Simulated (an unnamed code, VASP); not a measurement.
Two plane-wave programs on Cd

INCAR

```
SYSTEM = Cd
PREC = Accurate
ENCUT = 520
EDIFF = 1E-6
ISMEAR = -1
SIGMA = 0.1
LREAL = .FALSE.
LASPH = .TRUE.
NELM = 100
ALGO = Normal
ISIF = 2
LWAVE = .FALSE.
LCHARG = .FALSE.
NBANDS = 12
```

File KPOINTS:

```
regular mesh
0
G
  14 14 14
  0 0 0
```

File POSCAR:

```
Cd
1.0
   -1.6719830933      1.6719830933      1.6719830933
    1.6719830933     -1.6719830933      1.6719830933
    1.6719830933      1.6719830933     -1.6719830933
Cd
1
Direct
    0.0000000000      0.0000000000      0.0000000000
```

Input for the unnamed code:

```yaml
crystal:
  lattice:
    - [-1.6719830933, 1.6719830933, 1.6719830933]
    - [1.6719830933, -1.6719830933, 1.6719830933]
    - [1.6719830933, 1.6719830933, -1.6719830933]
  atoms:
    - { symbol: Cd, position: [0.0, 0.0, 0.0] }
hamiltonian:
  xc: lda
  pseudopotentials:
    kind: paw
    paw:
      Cd: "pseudopotentials/Cd.paw"
basis:
  ecutwfc: 420
  fft_grid_basis: typed
kpoints:
  mp_grid: { grid: [14, 14, 14], shift: [0, 0, 0] }
magnetization:
  spin_polarized: false
scf:
  occupations: { method: fermi_dirac, width: 0.1 }
  lower_state_search: "off"
output:
  stress: true
  write_density: true
  write_potential: true
  elf: true
  volumetric_format: npy
```

Alike in both runs: task single point; functional LDA; k mesh 14 × 14 × 14; occupations fermi-dirac, width 0.1 eV; no spin polarisation.

|  | VASP | unnamed code |
| --- | --- | --- |
| version | VASP 6.6.1 | unnamed code |
| potentials or method | VASP PAW LDA potentials, release 64 (Cd), cutoff 520 eV | plane waves (420 eV) with PAW, scalar-relativistic |
| valence electrons in the cell | 12 | 20 |

|  | VASP | unnamed code | unnamed code less VASP |
| --- | --- | --- | --- |
| pressure (GPa) | 7.4 | 6.5 | -0.87 |

LDA's correlation is that of Perdew and Zunger in VASP and of Perdew and Wang (1992) in the unnamed code. VASP's potentials hold 12 valence electrons a cell and the unnamed code's 20, so a difference there can come from the potentials and not from the codes.

Time and hardware:

|  | unnamed code | VASP |
| --- | --- | --- |
| wall time | 1.2 s | not given |
| run on | 2 threads | 1 core |
| processor | AMD EPYC 7R13 (Zen 3) | Intel Xeon 6975P-C (Granite Rapids) |
| launch command | not recorded | `mpirun -np 1 vasp_std > vasp.out` |

Each time is that of a single run on a shared host, so it is rough. A run may also have computed things that aren't shown. The unnamed code was a development build.
